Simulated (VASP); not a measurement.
Here is a VASP 6.6.1 calculation.

INCAR

```
PREC     = Accurate       # precision mode
ENCUT    = 520            # plane-wave cutoff, eV
EDIFF    = 1E-6           # SCF threshold, eV
ISMEAR   = -1             # smearing method
SIGMA    = 0.01           # smearing width, eV
LREAL    = Auto         
LASPH    = True           # aspherical terms in the spheres
NELM     = 120            # most SCF steps
ALGO     = Normal         # electronic algorithm
ISIF     = 2              # what is computed and relaxed
LWAVE    = False          # write WAVECAR
LCHARG   = False          # write CHGCAR
GGA      = PE             # functional
NELECT   = 126.0        
NBANDS   = 84             # bands
GGA_COMPAT= False
```

File KPOINTS:

```
Automatic mesh
0
Gamma
  1 1 1
  0.25 0.25 0.25
```

File POSCAR:

```
SbC30
1.0
   -3.5716218665      3.5716218665      3.5716218665
    3.5716218665     -3.5716218665      3.5716218665
    3.5716218665      3.5716218665     -3.5716218665
C Sb
30 1
Direct
    0.0047508668      0.0040530152      0.0047508668
    0.0047508668      0.2547508668      0.7540530152
   -0.0013023779      0.5017100229      0.5069701136
   -0.0013023779      0.7569701136      0.2517100229
    0.2549502230      0.0053479494      0.7553479494
    0.2517100229      0.2486976221      0.5069701136
    0.2517100229      0.7569701136     -0.0013023779
    0.4979347089      0.0244521173      0.4979347089
    0.5069701136      0.2486976221      0.2517100229
    0.5069701136      0.5017100229     -0.0013023779
    0.4979347089      0.7479347089      0.7744521173
    0.7553479494      0.0053479494      0.2549502230
    0.7540530152      0.2547508668      0.0047508668
    0.7553479494      0.5049502230      0.7553479494
    0.7744521173      0.7479347089      0.4979347089
    0.0039964492      0.0033046948      0.7533046948
    0.0027269480      0.2527269480      0.5031161581
   -0.0163777011      0.5101446147      0.2601446147
    0.0027269480      0.7531161581      0.0027269480
    0.2510950121      0.0093607960      0.5063414894
    0.2601446147      0.2336222989      0.2601446147
    0.2601446147      0.5101446147     -0.0163777011
    0.2510950121      0.7563414894      0.7593607960
    0.5063414894      0.0093607960      0.2510950121
    0.5031161581      0.2527269480      0.0027269480
    0.5063414894      0.5010950121      0.7593607960
    0.7533046948      0.0033046948      0.0039964492
    0.7533046948      0.2539964492      0.7533046948
    0.7593607960      0.5010950121      0.5063414894
    0.7593607960      0.7563414894      0.2510950121
    0.3790400609      0.6290400609      0.3790400609
```

Potentials or basis: VASP PAW PBE potentials, release 64 (C, Sb).

Command:

```sh
$ cat potpaw_PBE.64/C/POTCAR potpaw_PBE.64/Sb/POTCAR > POTCAR
$ mpirun -np 1 vasp_std > vasp.out
```

Problem. What does it give for the largest force?

Solution. 0.141 eV/Å.

Forces on the atoms (eV/Å):
```
C    0.014  0.003  0.014
C    0.014  0.014  0.003
C   -0.008  0.014  0.026
C   -0.008  0.026  0.014
C   -0.011 -0.001 -0.001
C    0.014 -0.008  0.026
C    0.014  0.026 -0.008
C    0.097 -0.031  0.097
C    0.026 -0.008  0.014
C    0.026  0.014 -0.008
C    0.097  0.097 -0.031
C   -0.001 -0.001 -0.011
C    0.003  0.014  0.014
C   -0.001 -0.011 -0.001
C   -0.031  0.097  0.097
C    0.006 -0.005 -0.005
C    0.001  0.001  0.012
C    0.017 -0.098 -0.098
C    0.001  0.012  0.001
C   -0.019  0.004 -0.021
C   -0.098  0.017 -0.098
C   -0.098 -0.098  0.017
C   -0.019 -0.021  0.004
C   -0.021  0.004 -0.019
C    0.012  0.001  0.001
C   -0.021 -0.019  0.004
C   -0.005 -0.005  0.006
C   -0.005  0.006 -0.005
C    0.004 -0.019 -0.021
C    0.004 -0.021 -0.019
Sb  -0.006 -0.006 -0.006
```

Caveat: the k points lie up to 1.24 Å⁻¹ apart, too coarse for converged energies, forces and pressures; the cell carries a net charge on a neutralising background, which shifts energy and pressure.

Time and hardware: the PBE single point behind this (31 atoms in its input) took 96 s (wall time) on one MPI rank of Intel Xeon 8259CL. The host was shared with other jobs.
